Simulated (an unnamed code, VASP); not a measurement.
# BN in VASP and in the unnamed code

```
B N
1.0
     2.62029    0.00000    0.00000
    -1.31014    2.26923    0.00000
     0.00000    0.00000    4.14463
B N
2 2
Cartesian
  1.3101 0.7564 4.1438
  0.0000 1.5128 2.0715
  1.3101 0.7564 2.5912
  0.0000 1.5128 0.5189
```

Change from the starting cell: strain +0.030 along x and y, -0.015 along z, atoms carried along.

Alike in both runs: task single point; functional r2SCAN; k mesh 12 × 12 × 6; occupations gaussian, width 0.05 eV; no spin polarisation.

|  | VASP | unnamed code |
| --- | --- | --- |
| version | VASP 6.6.1 | unnamed code |
| potentials or method | VASP PAW PBE potentials, release 64 (B_h, N_h) | scalar-relativistic, plane waves, PAW |
| plane-wave cutoff (eV) | 1460 | 500 |
| valence electrons in the cell | 16 | 16 |

|  | VASP | unnamed code | unnamed code less VASP |
| --- | --- | --- | --- |
| gap on the k mesh at the Fermi level (eV) | 5.93 | 5.95 | +0.016 |
| least direct gap on the mesh (eV) | 8.37 | 8.38 | +0.009 |
| pressure (GPa) | -15.2 | -14.8 | +0.39 |
| traceless stress, the component that is largest in VASP (GPa) | 27.22 | 27.17 | -0.058 |
| rms of the force components (eV/Å) | 0.009 | 0.009 | +0.0003 |

VASP's potentials were made for PBE, not for r2SCAN. Atom by atom the forces differ by 0.000 eV/Å (rms over components).

Cost of the runs:

|  | VASP | unnamed code |
| --- | --- | --- |
| wall time | not given | 1.4 s |
| run on | 1 core | 2 threads |
| processor | AMD EPYC 7R43 (Zen 3) | Intel Xeon 6975P-C (Granite Rapids) |
| launch command | `mpirun -np 1 vasp_std > vasp.out` | `dft run input.yaml --threads 2 --pin off --max-ram 5120MiB --backend cpu --events-out ev --progress --plain --runs-dir out` |

Each time is that of a single run on a shared host, so it is rough. A time includes anything else that the run computed. The unnamed code was a development build.
